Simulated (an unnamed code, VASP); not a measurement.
# BaHfO3 in VASP and in the unnamed code

```
CELL_PARAMETERS angstrom
0.00000 4.21138 4.21138
4.21138 0.00000 4.21138
4.21138 4.21138 0.00000
ATOMIC_POSITIONS crystal
Ba 0.25000 0.25000 0.25000
Ba 0.75000 0.75000 0.75000
Hf 0.00000 0.00000 0.00000
Hf 0.50000 0.50000 0.50000
O 0.25001 0.74999 0.74999
O 0.74999 0.25001 0.25001
O 0.74999 0.25001 0.74999
O 0.25001 0.74999 0.25001
O 0.74999 0.74999 0.25001
O 0.25001 0.25001 0.74999
```

Alike in both runs: functional PBE; k mesh 2 × 2 × 2; occupations gaussian, width 0.15 eV; no spin polarisation.

The unnamed code relaxed the structure, and its values are those at the end. VASP's run is a single point on that final structure, the one shown.

|  | VASP | unnamed code |
| --- | --- | --- |
| version | VASP 6.6.1 | unnamed code |
| potentials or method | VASP PAW PBE potentials, release 64 (Ba_sv, Hf_pv, O) | scalar-relativistic, plane waves, PAW |
| plane-wave cutoff (eV) | 600 | 420 |
| valence electrons in the cell | 76 | 108 |

The unnamed code gave:

| Item | Value |
| --- | --- |
| gap on the k mesh at the Fermi level (eV) | 3.57 |
| least direct gap on the mesh (eV) | 3.57 |
| pressure (GPa) | 0.0 |

Task: What did VASP give for the same quantities?

Result: gap on the k mesh at the Fermi level (eV): 3.48; least direct gap on the mesh (eV): 3.48; pressure (GPa): -0.7.

VASP's potentials hold 76 valence electrons a cell and the unnamed code's 108, so a difference there can come from the potentials and not from the codes.

The k mesh is coarse, so the values compare programs but aren't converged. Neither program's run includes spin-orbit coupling.

Run times:

- unnamed code: 22 s of wall time on 1 thread of an Intel Xeon Platinum 8259CL (Skylake/Cascade Lake), started by `dft run input.yaml --threads 1 --pin off --max-ram 2560MiB --backend cpu --events-out ev --progress --plain --runs-dir out`.

Each run was timed once on a host shared with other jobs, which can slow it. The unnamed code's time covers its whole relaxation, of 7 steps. The unnamed code was a development build. These times show the scale of the cost.
